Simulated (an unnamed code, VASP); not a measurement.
**Two plane-wave programs on Ru**

```
Ru
1.0
     2.68764    0.00000    0.00000
    -1.34382    2.32756    0.00000
     0.00000    0.00000    4.25316
Ru
2
Direct
  0.33333 0.66667 0.25000
  0.66667 0.33333 0.75000
```

Alike in both runs: functional PBEsol; k mesh 14 × 14 × 8; occupations fermi-dirac, width 0.05 eV; no spin polarisation.

The unnamed code relaxed the structure, and its values are those at the end. VASP's run is a single point on that final structure, the one shown.

|  | VASP | unnamed code |
| --- | --- | --- |
| version | VASP 6.6.1 | unnamed code |
| potentials or method | VASP PAW PBE potentials, release 64 (Ru_pv) | plane-wave PAW, scalar-relativistic |
| plane-wave cutoff (eV) | 500 | 420 |
| valence electrons in the cell | 28 | 32 |

|  | VASP | unnamed code | unnamed code less VASP |
| --- | --- | --- | --- |
| pressure (GPa) | 0.5 | 0.5 | -0.02 |

VASP's potentials were made for PBE, not for PBEsol. VASP's potentials hold 28 valence electrons a cell and the unnamed code's 32, so a difference there can come from the potentials and not from the codes. The unnamed code's warnings: stress scf threshold loose.

How long it took:

|  | unnamed code | VASP |
| --- | --- | --- |
| wall time | 9.2 s | not given |
| run on | 1 thread | 1 core |
| processor | Intel Xeon at 2.3 GHz | Intel Xeon (Emerald Rapids) |
| launch command | `dft run input.yaml --threads 1 --pin off --max-ram 2560MiB --backend cpu --events-out ev --progress --plain --runs-dir out` | `mpirun -np 1 vasp_std > vasp.out` |

Each time is that of a single run on a shared host, so it is rough. The unnamed code's time covers its whole relaxation. The unnamed code was a development build.
